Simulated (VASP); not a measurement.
W2Se3S (an interface model): single point with r2SCAN+rVV10

The system is W2Se3S (an interface model).

```xyz
6
Lattice="3.2658 0.0000 0.0000 -1.6329 2.8283 0.0000 0.0000 0.0000 24.7600" Properties=species:S:1:pos:R:3 pbc="T T T"
Se    1.6329    0.9428    7.5282
Se    1.6329    0.9428   10.8816
Se    0.0000    1.8855   17.2422
W     0.0000    1.8855    9.2044
W     0.0000    0.0000   15.5562
S     0.0000    1.8855   14.0374
```

| Item | Value |
| --- | --- |
| Program | VASP 6.6.1 |
| Task | single point |
| Functional | r2SCAN |
| Dispersion | rVV10 |
| Potentials or basis | VASP PAW PBE potentials, release 64 (Se, W_sv, S) |
| Cutoff | 440 eV |
| k mesh | 12 × 12 × 1 |
| Occupations | gaussian, width 0.04 eV |
| Spin | no spin polarisation |
| Dipole correction | yes |
| Further INCAR settings | ALGO = Normal; EDIFF = 1e-06; NBANDS = 35 |

| Item | Value |
| --- | --- |
| Largest force | 0.088 eV/Å |
| Band gap on the k mesh | 1.06 eV (least direct gap 1.10 eV) |

Forces on the atoms (eV/Å):
```
Se   0.000  0.000 -0.088
Se   0.000  0.000  0.084
Se   0.000  0.000  0.085
W    0.000  0.000 -0.001
W    0.000  0.000 -0.050
S    0.000  0.000 -0.030
```

Levels at points of the mesh, in eV from the valence-band top:
```
           k point  band 22  band 23  band 24  band 25  band 26  band 27  band 28  band 29  band 30  band 31
(0.00, 0.00, 0.00)    -2.13    -1.30    -1.30    -0.75     0.00     2.39     2.39     2.66     2.66     3.18
(0.50, 0.00, 0.00)    -2.40    -1.90    -1.59    -1.13    -1.01     2.05     2.44     2.66     2.94     3.49
```

Wall time 20 min on 1 thread of Intel Xeon 8481C, on a shared host, peak memory 0.78 GiB.

Caveat: the PAW data sets were made with another functional, which shifts forces and pressure a little; spin-orbit coupling is left out, which moves the levels of the heavy elements.
